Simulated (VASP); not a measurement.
# Cl2 in VASP: single point with PBE+D3(BJ)

Aim: the single point of Cl2 with PBE+D3(BJ).

Program: VASP 6.6.1. These are calculated values, not measurements. Logs are shortened: lines on timing, memory, paths and dates and some standing lists are left out, and cuts for length are marked.

### Step 1. The cell of the first run

The cell holds a molecule in a box, 2 atoms: a = 10.000 Å, b = 10.500 Å, c = 11.000 Å, α = 90.00°, β = 90.00°, γ = 90.00°.

### Step 2. Single point, PBE+D3(BJ)

INCAR reads:

```
ALGO = Normal
EDIFF = 1E-6
ENCUT = 400
GGA = PE
GGA_COMPAT = False
ISIF = 2
ISMEAR = 0
IVDW = 12
LASPH = True
LCHARG = False
LREAL = False
LWAVE = False
NBANDS = 14
NELM = 120
NELMDL = -8
PREC = Accurate
SIGMA = 0.01
```

KPOINTS reads:

```
k-points
0
Gamma
  1 1 1
```

POSCAR reads:

```
Cl
1.0
   10.0000000000      0.0000000000      0.0000000000
    0.0000000000     10.5000000000      0.0000000000
    0.0000000000      0.0000000000     11.0000000000
Cl
2
Direct
    0.5000000000      0.5000000000      0.4089185217
    0.5000000000      0.5000000000      0.5910814783
```

Potentials or basis: VASP PAW PBE potentials, release 64 (Cl).

Launch:

```console
cat potpaw_PBE.64/Cl/POTCAR > POTCAR
mpirun -np 1 vasp_gam > vasp.out
```

OUTCAR:

```text
EDIFF = 1E-6
   ENCUT = 400
   GGA = PE
   ISIF = 2
   ISMEAR = 0
   IVDW = 12
   LASPH = True
   LREAL = False
   NELM = 120
   NELMDL = -8
   PREC = Accurate
 IVDW          = 12

 ion  position               nearest neighbor table
   1  0.500  0.500  0.409-   2 2.00
   2  0.500  0.500  0.591-   1 2.00

  LATTYP: Found a simple orthorhombic cell.
 ALAT       =    10.0000000000
 B/A-ratio  =     1.0500000000
 C/A-ratio  =     1.1000000000

  Lattice vectors:

 A1 = (  10.0000000000,   0.0000000000,   0.0000000000)
 A2 = (   0.0000000000,  10.5000000000,   0.0000000000)
 A3 = (   0.0000000000,   0.0000000000,  11.0000000000)

Analysis of symmetry for initial positions (statically):
=====================================================================
 Subroutine PRICEL returns:
 Original cell was already a primitive cell.

 Routine SETGRP: Setting up the symmetry group for a
 simple orthorhombic supercell.

 Subroutine GETGRP returns: Found  8 space group operations
 (whereof  8 operations were pure point group operations)
 out of a pool of  8 trial point group operations.

The static configuration has the point symmetry D_2h.

Analysis of symmetry for dynamics (positions and initial velocities):
=====================================================================
 Subroutine PRICEL returns:
 Original cell was already a primitive cell.

 Routine SETGRP: Setting up the symmetry group for a
 simple orthorhombic supercell.

 Subroutine GETGRP returns: Found  8 space group operations
 (whereof  8 operations were pure point group operations)
 out of a pool of  8 trial point group operations.

The dynamic configuration has the point symmetry D_2h.

 Subroutine INISYM returns: Found  8 space group operations
 (whereof  8 operations are pure point group operations),
 and found     1 'primitive' translations

----------------------------------------------------------------------------------------

                                     Primitive cell

  volume of cell :    1155.0000

  direct lattice vectors                    reciprocal lattice vectors
[... 58 lines left out ...]
   LNONCOLLINEAR =      F non collinear calculations
   LSORBIT =      F    spin-orbit coupling
   LASPH  =      T    aspherical Exc in radial PAW
   ENCUT  =  400.0 eV  29.40 Ry    5.42 a.u.  16.31 17.12 17.94*2*pi/ulx,y,z
   NELM   =    120;   NELMIN=  2; NELMDL= -8     # of ELM steps
   EDIFF  = 0.1E-05   stopping-criterion for ELM
   LREAL  =      F    real-space projection
   EDIFFG = 0.1E-04   stopping-criterion for IOM
   NSW    =      0    number of steps for IOM
   IBRION =     -1    ionic relax: 0-MD 1-quasi-New 2-CG
   NFREE  =      0    steps in history (QN), initial steepest desc. (CG)
   ISIF   =      2    stress and relaxation
   ISYM   =      2    0-nonsym 1-usesym 2-fastsym
   POTIM  = 0.5000    time-step for ionic-motion
   TEBEG  =    0.0;   TEEND  =   0.0 temperature during run
   PSTRESS=    0.0 pullay stress
   NELECT =      14.0000    total number of electrons
   NUPDOWN=      -1.0000    fix difference up-down
   EMIN   =  10.00;   EMAX   =-10.00  energy-range for DOS
   EFERMI =   0.00;   METHOD = LEGACY
   ISMEAR =     0;   SIGMA  =   0.01  broadening in eV -4-tet -1-fermi 0-gaus
   EFERMI_NEDOS =   21; number of points for ismear=-14 and -15
   IALGO  =     38    algorithm
   IMIX   =      4    mixing-type and parameters
     AMIX     =   0.40;   BMIX     =  1.00
     AMIX_MAG =   1.60;   BMIX_MAG =  1.00
  volume/ion in A,a.u.               =     577.50      3897.16
  Fermi-wavevector in a.u.,A,eV,Ry     =   0.376060  0.710650  1.924149  0.141421
  Thomas-Fermi vector in A             =   1.307622
   LORBIT       =      0    0 simple, 1 ext, 2 COOP (PROOUT), +10 PAW based schemes
   GGA     = PE    functional components
   LHFCALC =     F    Hartree Fock is set to
   AEXX    =    0.0000 exact exchange contribution
   IVDW    =    12    specifies the selected vdW correction
   LEPSILON=     F    determine dielectric tensor
   LRPA    =     F    only Hartree local field effects (RPA)
 non-spin polarized calculation
 Gauss-broadening in eV      SIGMA  =   0.01
  energy-cutoff  :      400.00
  volume of cell :     1155.00
 maximum number of plane-waves:     10477
 NGX is ok and might be reduce to    70

 number of electron      13.9999994 magnetization

 Free energy of the ion-electron system (eV)
  ---------------------------------------------------
  ext. energy  EPLUGINS =         0.00000000
  ---------------------------------------------------
  free energy    TOTEN  =        -3.59711126 eV

  energy without entropy =       -3.59711126  energy(sigma->0) =       -3.59711126

 E-fermi :  -6.9032     XC(G=0):  -0.8292

 val. band max:       -7.0034587227   @ k =   0.0000   0.0000   0.0000
 cond. band min:      -4.0066253330   @ k =   0.0000   0.0000   0.0000
 fundamental gap:      2.9968333896
 Fermi energy:        -6.9031654992

 k-point     1 :       0.0000    0.0000    0.0000
  band No.  band energies     occupation
      1     -23.1561      2.00000
      2     -19.0041      2.00000
      3     -11.6332      2.00000
      4      -9.6128      2.00000
      5      -9.6127      2.00000
      6      -7.0035      2.00000
      7      -7.0035      2.00000
      8      -4.0066      0.00000
      9      -0.3165      0.00000
     10       0.8993      0.00000
     11       0.9852      0.00000
     12       1.0931      0.00000
     13       1.2092      0.00000
     14       1.2508      0.00000

------------------------ aborting loop because EDIFF is reached ----------------------------------------

 Edisp (eV)   -0.02892

 E8    (eV) :    -0.0110

  FORCE on cell =-STRESS in cart. coord.  units (eV):
  Direction    XX          YY          ZZ          XY          YZ          ZX
  --------------------------------------------------------------------------------------
  -------------------------------------------------------------------------------------
  Total      -0.02235    -0.02364    -0.40971    -0.00000     0.00000     0.00000
  in kB      -0.03101    -0.03279    -0.56834    -0.00000     0.00000     0.00000
  external pressure =       -0.21 kB  Pullay stress =        0.00 kB

 VOLUME and BASIS-vectors are now :
 -----------------------------------------------------------------------------
  energy-cutoff  :      400.00
  volume of cell :     1155.00
      direct lattice vectors                 reciprocal lattice vectors
    10.000000000  0.000000000  0.000000000     0.100000000  0.000000000  0.000000000
     0.000000000 10.500000000  0.000000000     0.000000000  0.095238095  0.000000000
     0.000000000  0.000000000 11.000000000     0.000000000  0.000000000  0.090909091

 POSITION                                       TOTAL-FORCE (eV/Angst)
 -----------------------------------------------------------------------------------
      5.00000      5.25000      4.49810         0.000000      0.000000      0.189350
      5.00000      5.25000      6.50190         0.000000      0.000000     -0.189350
 -----------------------------------------------------------------------------------
    total drift:                                0.000000      0.000000      0.000000

  FREE ENERGIE OF THE ION-ELECTRON SYSTEM (eV)
  ---------------------------------------------------
  free  energy   TOTEN  =        -3.6260311463 eV

  energy  without entropy=       -3.6260311463  energy(sigma->0) =       -3.62603115
```

Run time: 33 s. Hardware: 1 thread of AMD EPYC 7R13 (Zen 3), shared host; peak memory 0.61 GiB.

Results:

```
Free energy                     : -3.6260 eV
Largest force                   : 0.189 eV/Å
Gap between the frontier levels : 3.00 eV
Dispersion energy per atom      : -0.014 eV
```

Forces on the atoms (eV/Å):
```
Cl   0.000  0.000  0.189
Cl   0.000  0.000 -0.189
```
